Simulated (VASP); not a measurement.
MgSe: single point with r2SCAN

MgSe:

```xyz
4
Lattice="4.2228 0.0000 0.0000 -2.1114 3.6571 0.0000 0.0000 0.0000 6.4511" Properties=species:S:1:pos:R:3 pbc="T T T"
Mg    0.0000    2.4380   -0.0576
Mg    2.1114    1.2190    3.1680
Se    0.0000    2.4380    2.4767
Se    2.1114    1.2190    5.7023
```

This cell differs from its parent crystal: uniaxial z strain -5.3%.

```json
{"Program": "VASP 6.6.1", "Task": "single point", "Functional": "r2SCAN", "Potentials or basis": "VASP PAW PBE potentials, release 64 (Mg, Se)", "Cutoff": "660 eV", "k mesh": "12 × 12 × 4", "Occupations": "gaussian, width 0.01 eV", "Spin": "no spin polarisation"}
```

| Item | Value |
| --- | --- |
| Pressure | 2.6 GPa |
| Largest force | 0.006 eV/Å |
| Band gap on the k mesh | 3.34 eV |

Forces in eV/Å, atoms in the order of the input:
```
Mg   0.000  0.000  0.006
Mg   0.000  0.000  0.006
Se   0.000  0.000 -0.006
Se   0.000  0.000 -0.006
```

Stress tensor (GPa, compression positive):
```
2.01 0.00 0.00
0.00 2.01 0.00
0.00 0.00 3.74
```

Levels at points of the mesh, in eV from the valence-band top:
| k point | band 5 | band 6 | band 7 | band 8 | band 9 | band 10 | band 11 | band 12 |
| --- | --- | --- | --- | --- | --- | --- | --- | --- |
| (0.00, 0.00, 0.00) | -1.00 | -0.43 | -0.43 | 0.00 | 3.34 | 4.19 | 7.01 | 7.01 |
| (0.50, 0.00, 0.00) | -2.27 | -1.74 | -1.20 | -0.74 | 4.29 | 5.16 | 5.78 | 7.20 |
| (0.00, 0.00, 0.50) | -0.73 | -0.73 | -0.73 | -0.73 | 4.71 | 4.71 | 7.18 | 7.18 |
| (0.50, 0.00, 0.50) | -1.29 | -1.29 | -0.98 | -0.98 | 4.47 | 4.47 | 6.11 | 6.11 |

Run time: 3.2 min on 1 thread of Intel(R) Xeon(R) 6975P-C (Granite Rapids) (shared host), peak memory 0.35 GiB.

Caveat: the cell differs from its parent crystal (uniaxial z strain -5.3%); the PAW data sets were made with another functional, which shifts forces and pressure a little. A k mesh can miss the band edges.
